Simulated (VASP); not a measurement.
# MnO (Fm-3m) in VASP: notebook

Aim: see how the results for MnO move with the level of theory and the settings. Levels: PBEsol+U, LDA. Tasks: single point, elastic constants.

Program: VASP 6.6.1. These are calculated values, not measurements. Logs are shortened: lines on timing, memory, paths and dates and some standing lists are left out, and cuts for length are marked.

### Step 1. The cell of the first run

The structure is cubic, space group Fm-3m (No. 225). Conventional cell: a = 4.448 Å, b = 4.448 Å, c = 4.448 Å, α = 90.00°, β = 90.00°, γ = 90.00°. Mn (site symmetry m-3m) has 6 O at 2.22 Å within 2.9 Å. Within 2.9 Å of O (site symmetry m-3m) lie 6 Mn at 2.22 Å.

### Step 2. Single point, PBEsol+U, collinear spin, ferromagnetic start

The input, INCAR:

```
SYSTEM = MnO
ALGO = Normal
EDIFF = 1E-6
ENCUT = 700
GGA = PS
GGA_COMPAT = .False.
ISIF = 2
ISMEAR = -1
ISPIN = 2
LASPH = .True.
LCHARG = .False.
LDAU = .True.
LDAUJ = 0 0
LDAUL = 2 -1
LDAUPRINT = 1
LDAUTYPE = 2
LDAUU = 8 0
LMAXMIX = 4
LORBIT = 11
LREAL = .False.
LWAVE = .False.
MAGMOM = 4 0
NBANDS = 22
NELM = 200
PREC = Accurate
SIGMA = 0.05
```

The input, KPOINTS:

```
k-points
0
Gamma
  10 10 10
  0 0 0
```

The input, POSCAR:

```
MnO
1.0
    0.0000000000      2.2239077028      2.2239077028
    2.2239077028      0.0000000000      2.2239077028
    2.2239077028      2.2239077028      0.0000000000
Mn O
1 1
Direct
    0.0000000000      0.0000000000      0.0000000000
    0.5000000000      0.5000000000      0.5000000000
```

Potentials or basis: VASP PAW PBE potentials, release 64 (Mn_sv, O).

The run is started by

```console
$ cat potpaw_PBE.64/Mn_sv/POTCAR potpaw_PBE.64/O/POTCAR > POTCAR
$ mpirun -np 1 vasp_std > vasp.out
```

OUTCAR:

```text
SYSTEM = MnO
   EDIFF = 1E-6
   ENCUT = 700
   GGA = PS
   ISIF = 2
   ISMEAR = -1
   ISPIN = 2
   LASPH = .True.
   LORBIT = 11
   LREAL = .False.
   NELM = 200
   PREC = Accurate

 ion  position               nearest neighbor table
   1  0.000  0.000  0.000-   2 2.22   2 2.22   2 2.22   2 2.22   2 2.22   2 2.22
   2  0.500  0.500  0.500-   1 2.22   1 2.22   1 2.22   1 2.22   1 2.22   1 2.22

  LATTYP: Found a face centered cubic cell.
 ALAT       =     4.4478154056

  Lattice vectors:

 A1 = (   0.0000000000,   2.2239077028,   2.2239077028)
 A2 = (   2.2239077028,   0.0000000000,   2.2239077028)
 A3 = (   2.2239077028,   2.2239077028,   0.0000000000)

Analysis of symmetry for initial positions (statically):
=====================================================================
 Subroutine PRICEL returns:
 Original cell was already a primitive cell.

 Routine SETGRP: Setting up the symmetry group for a
 face centered cubic supercell.

 Subroutine GETGRP returns: Found 48 space group operations
 (whereof 48 operations were pure point group operations)
 out of a pool of 48 trial point group operations.

The static configuration has the point symmetry O_h .

Analysis of symmetry for dynamics (positions and initial velocities):
=====================================================================
 Subroutine PRICEL returns:
 Original cell was already a primitive cell.

 Routine SETGRP: Setting up the symmetry group for a
 face centered cubic supercell.

 Subroutine GETGRP returns: Found 48 space group operations
 (whereof 48 operations were pure point group operations)
 out of a pool of 48 trial point group operations.

The dynamic configuration has the point symmetry O_h .

Analysis of structural, dynamic, and magnetic symmetry:
=====================================================================
 Subroutine PRICEL returns:
 Original cell was already a primitive cell.

 Routine SETGRP: Setting up the symmetry group for a
 face centered cubic supercell.

 Subroutine GETGRP returns: Found 48 space group operations
 (whereof 48 operations were pure point group operations)
 out of a pool of 48 trial point group operations.

The overall configuration has the point symmetry O_h .

 Subroutine INISYM returns: Found 48 space group operations
 (whereof 48 operations are pure point group operations),
 and found     1 'primitive' translations

----------------------------------------------------------------------------------------

                                     Primitive cell

  volume of cell :      21.9979

  direct lattice vectors                    reciprocal lattice vectors
     0.000000000  2.223907703  2.223907703    -0.224829474  0.224829474  0.224829474
     2.223907703  0.000000000  2.223907703     0.224829474 -0.224829474  0.224829474
     2.223907703  2.223907703  0.000000000     0.224829474  0.224829474 -0.224829474

  length of vectors
     3.145080435  3.145080435  3.145080435     0.389416073  0.389416073  0.389416073

  position of ions in fractional coordinates (direct lattice)
     0.000000000  0.000000000  0.000000000
     0.500000000  0.500000000  0.500000000

  ion indices of the primitive-cell ions
   primitive index   ion index
                 1           1
                 2           2

----------------------------------------------------------------------------------------

 KPOINTS: k-points

Automatic generation of k-mesh.
 Grid dimensions read from file:
 generate k-points for:   10   10   10

 Generating k-lattice:

  Cartesian coordinates                     Fractional coordinates (reciprocal lattice)
[... 56 lines left out ...]
   LSORBIT =      F    spin-orbit coupling
   LASPH  =      T    aspherical Exc in radial PAW
   ENCUT  =  700.0 eV  51.45 Ry    7.17 a.u.   6.78  6.78  6.78*2*pi/ulx,y,z
   NELM   =    200;   NELMIN=  2; NELMDL= -5     # of ELM steps
   EDIFF  = 0.1E-05   stopping-criterion for ELM
   LREAL  =      F    real-space projection
   EDIFFG = 0.1E-04   stopping-criterion for IOM
   NSW    =      0    number of steps for IOM
   IBRION =     -1    ionic relax: 0-MD 1-quasi-New 2-CG
   NFREE  =      0    steps in history (QN), initial steepest desc. (CG)
   ISIF   =      2    stress and relaxation
   ISYM   =      2    0-nonsym 1-usesym 2-fastsym
   POTIM  = 0.5000    time-step for ionic-motion
   TEBEG  =    0.0;   TEEND  =   0.0 temperature during run
   PSTRESS=    0.0 pullay stress
   NELECT =      21.0000    total number of electrons
   NUPDOWN=      -1.0000    fix difference up-down
   EMIN   =  10.00;   EMAX   =-10.00  energy-range for DOS
   EFERMI =   0.00;   METHOD = LEGACY
   ISMEAR =    -1;   SIGMA  =   0.05  broadening in eV -4-tet -1-fermi 0-gaus
   EFERMI_NEDOS =   21; number of points for ismear=-14 and -15
   IALGO  =     38    algorithm
   IMIX   =      4    mixing-type and parameters
     AMIX     =   0.40;   BMIX     =  1.00
     AMIX_MAG =   1.60;   BMIX_MAG =  1.00
  volume/ion in A,a.u.               =      11.00        74.22
  Fermi-wavevector in a.u.,A,eV,Ry     =   1.611961  3.046164 35.353623  2.598418
  Thomas-Fermi vector in A             =   2.707267
   LORBIT       =     11    0 simple, 1 ext, 2 COOP (PROOUT), +10 PAW based schemes
 LDA+U is selected, type is set to LDAUTYPE =  2
   angular momentum for each species LDAUL =     2   -1
   U (eV)           for each species LDAUU =   8.0  0.0
   J (eV)           for each species LDAUJ =   0.0  0.0
   GGA     = PS    functional components
   LHFCALC =     F    Hartree Fock is set to
   AEXX    =    0.0000 exact exchange contribution
   IVDW    =     0    specifies the selected vdW correction
   LEPSILON=     F    determine dielectric tensor
   LRPA    =     F    only Hartree local field effects (RPA)
 spin polarized calculation
  energy-cutoff  :      700.00
  volume of cell :       22.00
 maximum number of plane-waves:       941
   NGX = 13   NGY = 13   NGZ = 13

atom =   1  type =  1  l = 2

 onsite density matrix

spin component  1

  0.9427 -0.0000  0.0000  0.0000  0.0000
 -0.0000  0.9427  0.0000 -0.0000  0.0000
  0.0000  0.0000  0.9747  0.0000  0.0000
  0.0000 -0.0000  0.0000  0.9427  0.0000
  0.0000  0.0000  0.0000  0.0000  0.9747

spin component  2

  0.0098  0.0000 -0.0000 -0.0000 -0.0000
  0.0000  0.0098 -0.0000  0.0000  0.0000
 -0.0000 -0.0000  0.0375 -0.0000 -0.0000
 -0.0000  0.0000 -0.0000  0.0098 -0.0000
 -0.0000  0.0000 -0.0000 -0.0000  0.0375

 occupancies and eigenvectors

  o =  0.0098  v =  0.0000  0.0000  0.0000  0.0000  0.0000  0.0151 -0.9997 -0.0000 -0.0213  0.0000      0.0000  0.0000  0.0000  0.0000  0.0000  0.0000  0.0000  0.0000  0.0000  0.0000
  o =  0.0098  v =  0.0000  0.0000  0.0000  0.0000  0.0000  0.0172 -0.0211  0.0000  0.9996  0.0000      0.0000  0.0000  0.0000  0.0000  0.0000  0.0000  0.0000  0.0000  0.0000  0.0000
  o =  0.0098  v =  0.0000  0.0000  0.0000  0.0000  0.0000  0.9997  0.0154  0.0000 -0.0168  0.0000      0.0000  0.0000  0.0000  0.0000  0.0000  0.0000  0.0000  0.0000  0.0000  0.0000
  o =  0.0375  v =  0.0000  0.0000  0.0000  0.0000  0.0000  0.0000  0.0000 -0.9998  0.0000 -0.0177      0.0000  0.0000  0.0000  0.0000  0.0000  0.0000  0.0000  0.0000  0.0000  0.0000
  o =  0.0375  v =  0.0000  0.0000  0.0000  0.0000  0.0000 -0.0000  0.0000 -0.0177 -0.0000  0.9998      0.0000  0.0000  0.0000  0.0000  0.0000  0.0000  0.0000  0.0000  0.0000  0.0000
  o =  0.9427  v =  0.0000  0.8700  0.0000 -0.4931 -0.0000  0.0000  0.0000  0.0000  0.0000  0.0000      0.0000  0.0000  0.0000  0.0000  0.0000  0.0000  0.0000  0.0000  0.0000  0.0000
  o =  0.9427  v =  0.0000 -0.4931  0.0000 -0.8700  0.0000  0.0000  0.0000  0.0000  0.0000  0.0000      0.0000  0.0000  0.0000  0.0000  0.0000  0.0000  0.0000  0.0000  0.0000  0.0000
  o =  0.9427  v =  1.0000  0.0000  0.0000  0.0000  0.0000  0.0000  0.0000  0.0000  0.0000  0.0000      0.0000  0.0000  0.0000  0.0000  0.0000  0.0000  0.0000  0.0000  0.0000  0.0000
  o =  0.9747  v =  0.0000  0.0000 -0.0090  0.0000  1.0000  0.0000  0.0000  0.0000  0.0000  0.0000      0.0000  0.0000  0.0000  0.0000  0.0000  0.0000  0.0000  0.0000  0.0000  0.0000
  o =  0.9747  v =  0.0000  0.0000 -1.0000 -0.0000 -0.0090  0.0000  0.0000  0.0000  0.0000  0.0000      0.0000  0.0000  0.0000  0.0000  0.0000  0.0000  0.0000  0.0000  0.0000  0.0000

 number of electron      21.0000009 magnetization       5.0000168

 Free energy of the ion-electron system (eV)
  ---------------------------------------------------
  ext. energy  EPLUGINS =         0.00000000
  ---------------------------------------------------
  free energy    TOTEN  =       -15.27349799 eV

  energy without entropy =      -15.27349730  energy(sigma->0) =      -15.27349764

 E-fermi :   8.3068     XC(G=0): -12.0537

 val. band max:        7.7855191373   @ k =   0.5000   0.0000   0.0000
 cond. band min:       8.6725619205   @ k =   0.0000   0.0000   0.0000
 fundamental gap:      0.8870427832
 Fermi energy:         8.3068134371

 spin component 1

 k-point     1 :       0.0000    0.0000    0.0000
  band No.  band energies     occupation
      1     -72.2224      1.00000
      2     -41.0870      1.00000
      3     -41.0870      1.00000
      4     -41.0870      1.00000
      5     -10.7306      1.00000
      6       2.7509      1.00000
[... 1193 lines left out ...]
     21      36.7119      0.00000
     22      37.6849      0.00000

 [... further k-points ...]
[... 5 lines left out ...]
  --------------------------------------------------------------------------------------
  -------------------------------------------------------------------------------------
  Total        0.1564820      0.1564820      0.1564820      0.0000000      0.0000000      0.0000000
  in kB       11.3971055     11.3971055     11.3971055      0.0000000      0.0000000      0.0000000
  external PRESSURE =      11.3971055 kB  Pullay stress =       0.0000000 kB

 VOLUME and BASIS-vectors are now :
 -----------------------------------------------------------------------------
  energy-cutoff  :      700.00
  volume of cell :       22.00
      direct lattice vectors                 reciprocal lattice vectors
     0.000000000  2.223907703  2.223907703    -0.224829474  0.224829474  0.224829474
     2.223907703  0.000000000  2.223907703     0.224829474 -0.224829474  0.224829474
     2.223907703  2.223907703  0.000000000     0.224829474  0.224829474 -0.224829474

 POSITION                                       TOTAL-FORCE (eV/Angst)
 -----------------------------------------------------------------------------------
      0.00000      0.00000      0.00000        -0.000000      0.000000     -0.000000
      2.22391      2.22391      2.22391         0.000000     -0.000000      0.000000
 -----------------------------------------------------------------------------------
    total drift:                                0.000000      0.000000      0.000000

  FREE ENERGIE OF THE ION-ELECTRON SYSTEM (eV)
  ---------------------------------------------------
  free  energy   TOTEN  =       -15.2734979882 eV

  energy  without entropy=      -15.2734972993  energy(sigma->0) =      -15.27349764

 total charge

# of ion       s       p       d       tot
------------------------------------------
    1        2.118   6.013   4.853  12.985
    2        1.543   3.452   0.000   4.995
--------------------------------------------------
tot          3.661   9.465   4.853  17.980

 magnetization (x)

# of ion       s       p       d       tot
------------------------------------------
    1        0.022   0.015   4.648   4.685
    2        0.019   0.091   0.000   0.110
--------------------------------------------------
tot          0.041   0.106   4.648   4.795
```

It took 43 s on 1 thread of Intel Xeon Platinum 8488C (Sapphire Rapids), shared host; peak memory 0.2 GiB.

What came out:

```
Free energy                                           : -15.2735 eV
Pressure                                              : 1.1 GPa
Band gap on the k mesh                                : 0.89 eV (least direct gap 2.66 eV)
Net moment                                            : 5.00 μB per cell
Site moments                                          : Mn +4.68; O +0.11 μB
Valence electrons inside the program's atomic spheres : Mn 12.98; O 5.00
```

Eigenvalues of the final occupation matrices:
```
    site  spin  trace               eigenvalues
site 1 d     1   4.78  0.94 0.94 0.94 0.97 0.97
site 1 d     2   0.10  0.01 0.01 0.01 0.04 0.04
```

Caveat: the PAW data sets were made with another functional, which shifts forces and pressure a little; a cell with one magnetic atom can't hold antiferromagnetic order, which such compounds often take. A k mesh can miss the band edges.

### Step 3. Elastic constants, LDA, collinear spin, ferromagnetic start

The input, INCAR:

```
ALGO     = Normal         # electronic algorithm
EDIFF    = 1E-8           # SCF threshold, eV
ENCUT    = 600            # plane-wave cutoff, eV
GGA      = CA             # functional
GGA_COMPAT= False        
IBRION   = 6              # ionic algorithm
ISIF     = 3              # what is computed and relaxed
ISMEAR   = -1             # smearing method
ISPIN    = 2              # spin polarisation
LASPH    = True           # aspherical terms in the spheres
LCHARG   = True           # write CHGCAR
LMAXMIX  = 4              # l up to which the mixer works
LORBIT   = 11             # projections on sites
LREAL    = False          # projectors in reciprocal space
LWAVE    = False          # write WAVECAR
MAGMOM   = 4 0            # initial moments
NBANDS   = 20             # bands
NELM     = 200            # most SCF steps
NFREE    = 2            
NSW      = 1              # ionic steps
POTIM    = 0.015          # step
PREC     = Accurate       # precision mode
SIGMA    = 0.05           # smearing width, eV
```

The input, KPOINTS:

```
k-points
0
Gamma
  7 7 7
```

POSCAR is that of step 2.

Potentials or basis: VASP PAW LDA potentials, release 64 (Mn_pv, O).

The run is started by

```console
$ cat potpaw_LDA.64/Mn_pv/POTCAR potpaw_LDA.64/O/POTCAR > POTCAR
$ mpirun -np 1 vasp_std > vasp.out
```

Wall time 23 min (1 thread of Oxide Virtual Turin-like, shared host); peak memory 0.24 GiB.

It converged, with:

```
Net moment                                              : 4.56 μB per cell
Site moments                                            : Mn +4.14; O +0.18 μB
Valence electrons inside the program's atomic spheres   : Mn 11.38; O 4.92
Elastic constants C11, C12, C44                         : 110, 95, 69 GPa
Voigt bulk modulus                                      : 100 GPa
Highest phonon frequency at Γ, LO-TO splitting left out : 271 cm⁻¹
```

Phonon frequencies in cm⁻¹ (negative: imaginary):
| q point | frequencies |
| --- | --- |
| (0.000, 0.000, 0.000) | 0 0 0 271 271 271 |

Elastic tensor in Voigt notation (GPa, in the Cartesian axes of the cell as first typed):
```
110  95  95   0   0   0
 95 110  95   0   0   0
 95  95 110   0   0   0
  0   0   0  69   0   0
  0   0   0   0  69   0
  0   0   0   0   0  69
```

Clamped-ion elastic tensor (GPa):
```
110  95  95   0   0   0
 95 110  95   0   0   0
 95  95 110   0   0   0
  0   0   0  69   0   0
  0   0   0   0  69   0
  0   0   0   0   0  69
```

On the elastic constants: the cell is under a tension of 17.3 GPa (a pressure of −17.3 GPa), the mean of the first three numbers on OUTCAR's first "in kB" line. That line isn't among those quoted here. By convention, VASP's IBRION = 6 tables give the curvature of the energy in logarithmic strain, while the moduli and stability follow from the slopes of stress against strain. In a stressed cell the two differ by the pressure in the nine constants of the upper-left block (C11, C12, …, C33). So 17.3 GPa was taken from those nine, and the others, such as C44, are unchanged. That makes C11 110 GPa in place of 127, and the Voigt bulk modulus 100 GPa in place of 117.

Caveat: the cell is under stress, which shifts elastic constants; a cell with one magnetic atom can't hold antiferromagnetic order, which such compounds often take.
